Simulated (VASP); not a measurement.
The system is Si2P3.

```xyz
10
Lattice="-3.7599 3.7599 3.7599 3.7599 -3.7599 3.7599 3.7599 3.7599 -3.7599" Properties=species:S:1:pos:R:3 pbc="T T T"
Si    3.7599    0.0000    0.0000
Si    0.0000    3.7599    0.0000
Si    0.0000    0.0000    3.7599
Si    0.0000    0.0000    0.0000
P     5.6292    0.0000    0.0000
P     1.8905    0.0000    0.0000
P     0.0000    5.6292    0.0000
P     0.0000    1.8905    0.0000
P     0.0000    0.0000    5.6292
P     0.0000    0.0000    1.8905
```

The cell was generated, and may not be a known phase.

| Property | Result |
| --- | --- |
| Program | VASP 6.6.1 |
| Task | relaxation of cell and atoms |
| Functional | PBE |
| Potentials or basis | VASP PAW PBE potentials, release 64 (Si, P) |
| Cutoff | 500 eV |
| k mesh | 3 × 3 × 3 |
| Occupations | gaussian, width 0.2 eV |
| Spin | no spin polarisation |

At the start: pressure 41.6 GPa; volume 21.26 Å³/atom.

Q: Where does the relaxation end?

A: Over 9 steps the energy falls by 1226.3 meV/atom and the volume is 35.18 Å³/atom (+65.4 %); space group Im-3m (No. 229, to 0.1 Å) before and after.

The path:
| step | energy change (eV) | largest force (eV/Å) | pressure (GPa) | volume (Å³) |
| --- | --- | --- | --- | --- |
| 1 | 0.0000 | 4.7399 | 41.63 | 212.61 |
| 2 | -11.2927 | 0.4180 | -2.14 | 431.93 |
| 3 | -11.8294 | 1.7032 | 3.13 | 335.51 |
| 4 | -11.9131 | 1.3526 | 0.75 | 368.27 |
| 5 | -11.9232 | 1.4163 | 1.05 | 363.60 |
| 6 | -12.1059 | 0.0592 | -1.72 | 379.49 |
| 7 | -12.1351 | 0.2808 | -1.06 | 374.88 |
| 8 | -12.2175 | 0.1950 | -0.66 | 364.84 |
| 9 | -12.2625 | 0.0197 | 0.03 | 351.75 |

Final structure:
```
CELL_PARAMETERS angstrom
-4.44692 4.44692 4.44692
4.44692 -4.44692 4.44692
4.44692 4.44692 -4.44692
ATOMIC_POSITIONS crystal
Si 0.00000 0.50000 0.50000
Si 0.50000 0.00000 0.50000
Si 0.50000 0.50000 0.00000
Si 0.00000 0.00000 0.00000
P 0.00000 0.73418 0.73418
P 0.00000 0.26582 0.26582
P 0.73418 0.00000 0.73418
P 0.26582 0.00000 0.26582
P 0.73418 0.73418 0.00000
P 0.26582 0.26582 0.00000
```

Caveat: the k points lie up to 0.33 Å⁻¹ apart in the final cell, too coarse for converged energies and pressures of a metal; the volume moved by over 15 % at a fixed basis, so the end points are rough.

Run time: the PBE cell relaxation behind this (10 atoms in its input) took 3.9 min of wall time on one MPI rank of Intel Xeon 8481C. Launch command: `mpirun -np 1 vasp_std > vasp.out`. The host was shared, so the time is rough.
